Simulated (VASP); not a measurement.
Set up this calculation in VASP 6.6.1, as the native input.

```yaml
Task: single point
Functional: PBE
Potentials_or_basis: VASP PAW PBE potentials, release 64 (Re)
Cutoff: 600 eV
k_mesh: 14 × 14 × 8
Occupations: fermi-dirac, width 0.1 eV
Spin: no spin polarisation
Dipole_correction: no
Further_INCAR_settings: ALGO = Normal; EDIFF = 1e-06; NBANDS = 14
```

The structure of Re lies in POSCAR:

```
Re
1.0
    1.3909139900      2.4091319100      0.0000000000
   -1.3909139900      2.4091319100      0.0000000000
    0.0000000000      0.0000000000      4.3621071400
Re
2
Direct
    0.3333300000      0.3333400000      0.7500000000
    0.6666600000      0.6666700000      0.2500000000
```

These files were run (other wordings do the same):

INCAR

```
PREC = Accurate ; ENCUT = 600
EDIFF = 1E-6 ; ISMEAR = -1
SIGMA = 0.1 ; LREAL = F
LASPH = T ; NELM = 120
ALGO = Normal ; ISIF = 2
LWAVE = F ; LCHARG = F
GGA = PE ; NBANDS = 14
GGA_COMPAT = F
```

KPOINTS

```
regular mesh
0
Gamma
  14 14 8
```

Potentials or basis: VASP PAW PBE potentials, release 64 (Re).

Launch:

```console
$ cat potpaw_PBE.64/Re/POTCAR > POTCAR
$ mpirun -np 1 vasp_std > vasp.out
```

Results of the run:

* Pressure: 9.0 GPa
* Band gap on the k mesh: zero (bands 7 and 8 overlap by 3.37 eV)

Caveat: the stress differs along the axes, from 5 to 18 GPa; spin-orbit coupling is left out, which moves the levels of the heavy elements.

Wall time 110 s on 1 thread of Intel Xeon 8481C (shared host), peak memory 0.25 GiB.
